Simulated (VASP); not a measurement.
**SnSO: single point with LDA**

System: SnSO, a slab with vacuum.

```
CELL_PARAMETERS angstrom
3.32716 0.00000 0.00000
-1.66358 2.88140 0.00000
0.00000 0.00000 29.50657
ATOMIC_POSITIONS crystal
Sn 0.33333 0.66667 0.31171
O 0.66667 0.33333 0.34867
S 0.66667 0.33333 0.25467
```

```yaml
Program: VASP 6.6.1
Task: single point
Functional: LDA
Potentials_or_basis: VASP PAW LDA potentials, release 64 (Sn_d, O, S)
Cutoff: 520 eV
k_mesh: 12 × 12 × 1
Occupations: fermi-dirac, width 0.02 eV
Spin: no spin polarisation
```

The largest force is 0.218 eV/Å and the band gap on the k mesh is zero (bands 13 and 14 overlap by 0.07 eV).

Forces on the atoms (eV/Å):
```
Sn   0.000  0.000  0.218
O    0.000  0.000 -0.179
S    0.000  0.000 -0.038
```

Levels at points of the mesh, in eV from the Fermi level:
| k point | band 11 | band 12 | band 13 | band 14 | band 15 | band 16 |
| --- | --- | --- | --- | --- | --- | --- |
| (0.00, 0.00, 0.00) | -2.03 | -0.51 | 0.08 | 0.08 | 4.59 | 5.71 |
| (0.50, 0.00, 0.00) | -4.00 | -1.09 | -1.04 | 1.06 | 2.45 | 5.31 |

Run time: 4 min on 1 thread of AMD EPYC 9755 128-Core Processor (shared host), peak memory 0.36 GiB.

Caveat: spin-orbit coupling is left out, which moves the levels of the heavy elements.
